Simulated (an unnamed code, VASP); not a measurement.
# NaHf3NbBi3 in VASP and in the unnamed code

```
CELL_PARAMETERS angstrom
6.10993 0.00000 0.00000
-3.05497 5.29136 0.00000
0.00000 0.00000 6.75615
ATOMIC_POSITIONS crystal
Na 0.33333 0.66667 0.00000
Hf 0.54436 0.45564 0.50000
Hf 0.54436 0.08871 0.50000
Hf 0.91129 0.45564 0.50000
Nb 0.33333 0.66667 0.50000
Bi 0.66667 0.33333 0.17962
Bi 0.66667 0.33333 0.82038
Bi 0.00000 0.00000 0.00000
```

Alike in both runs: task relaxation of cell and atoms; functional PBE; k mesh 3 × 3 × 3; occupations gaussian, width 0.2 eV; no spin polarisation.

|  | VASP | unnamed code |
| --- | --- | --- |
| version | VASP 6.6.1 | unnamed code |
| potentials or method | VASP PAW PBE potentials, release 64 (Na_pv, Hf_pv, Nb_sv, Bi_d), cutoff 500 eV | scalar-relativistic, plane waves, PAW |
| valence electrons in the cell | 95 | 145 |

```csv
,VASP,unnamed code,unnamed code less VASP
"gap on the k mesh at the Fermi level, each at its own relaxed structure (eV)",none,none,-
relaxed volume (Å³/atom),41.95,42.15,+0.197
relaxed cell length with the largest relative difference (Å),7.909,7.864,-0.0445
```

A gap of «none» marks a metal or a gap that the smearing closes. VASP's potentials hold 95 valence electrons a cell and the unnamed code's 145, so a difference there can come from the potentials and not from the codes.

The k mesh is coarse, so the values compare programs but aren't converged. Neither program's run includes spin-orbit coupling. Noted on VASP's run: the volume moved by over 15 %.

How long it took:

- unnamed code: 194 s of wall time on 1 thread of an Arm Neoverse V1, started by `dft run input.yaml --threads 1 --pin off --max-ram 2560MiB --backend cpu --events-out ev --progress --plain --runs-dir out`.

Each run was timed once on a host shared with other jobs, which can slow it. The unnamed code's time covers its whole relaxation, of 10 steps. The unnamed code was a development build. These times show the scale of the cost.
